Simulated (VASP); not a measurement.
A run of VASP 6.6.1:

File INCAR:

```
PREC = Accurate ; ENCUT = 400
EDIFF = 1E-6 ; ISMEAR = 0
SIGMA = 0.01 ; LREAL = F
LASPH = T ; NELM = 120
ALGO = Normal ; ISIF = 2
LWAVE = F ; LCHARG = F
LDIPOL = T ; IDIPOL = 3
DIPOL = 0.5 0.5 0.333 ; GGA = CA
NBANDS = 16 ; GGA_COMPAT = F
NELMDL = -8
```

KPOINTS

```
Automatic mesh
0
Gamma
  12 12 1
```

POSCAR

```
ZnSe
1.0
    4.0542775114      0.0000000000      0.0000000000
   -2.0271387557      3.5111073188      0.0000000000
    0.0000000000      0.0000000000     24.6000000000
Zn Se
1 1
Direct
    0.3333333333      0.6666666667      0.3332776497
    0.6666666667      0.3333333333      0.3333890170
```

Potentials or basis: VASP PAW LDA potentials, release 64 (Zn, Se).

The run is started by

```console
$ cat potpaw_LDA.64/Zn/POTCAR potpaw_LDA.64/Se/POTCAR > POTCAR
$ mpirun -np 1 vasp_std > vasp.out
```

Hardware: 1 thread of Intel(R) Xeon(R) Processor (Emerald Rapids) (shared host).

Question: Estimate the wall time of this run.

Answer: Wall time 110 s on 1 thread of Intel(R) Xeon(R) Processor (Emerald Rapids) (shared host), peak memory 0.3 GiB. Counts: scf iterations 23, k points 19.
